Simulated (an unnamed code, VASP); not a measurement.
Ga2P: VASP beside the unnamed code

```xyz
3
Lattice="4.8169 0.0000 0.0000 -2.4084 4.1715 0.0000 0.0000 0.0000 2.6930" Properties=species:S:1:pos:R:3 pbc="T T T"
Ga    2.4084    1.3905    1.3465
Ga    0.0000    2.7810    1.3465
P     0.0000    0.0000    0.0000
```

Change from the starting cell: species swapped into the EuGa2 type (P6/mmm, No. 191).

Alike in both runs: functional PBE; k mesh 12 × 12 × 16; occupations gaussian, width 0.1 eV; no spin polarisation.

The unnamed code relaxed the structure, and its values are those at the end. VASP's run is a single point on that final structure, the one shown.

```csv
,VASP,unnamed code
version,VASP 6.6.1,unnamed code
potentials or method,"VASP PAW PBE potentials, release 64 (Ga_d, P)","scalar-relativistic, plane waves, PAW"
plane-wave cutoff (eV),520,420
valence electrons in the cell,31,31
```

|  | VASP | unnamed code | unnamed code less VASP |
| --- | --- | --- | --- |
| gap on the k mesh at the Fermi level (eV) | none | none | - |
| pressure (GPa) | 0.1 | 0.0 | -0.06 |

A gap of «none» marks a metal or a gap that the smearing closes. With one functional, cell and mesh, what is left measures potentials, basis and numerics.

How long it took:

|  | VASP | unnamed code |
| --- | --- | --- |
| wall time | not given | 81 s |
| run on | 1 core | 1 thread |
| processor | Intel Xeon Platinum 8259CL (Skylake/Cascade Lake) | Arm Neoverse V2 |
| launch command | `mpirun -np 1 vasp_std > vasp.out` | `dft run input.yaml --threads 1 --pin off --max-ram 2560MiB --backend cpu --events-out ev --progress --plain --runs-dir out` |

Each run was timed once on a shared host, so it is rough. The unnamed code's time covers its whole relaxation, of 7 steps. The unnamed code was a development build. These times show the scale of the cost.
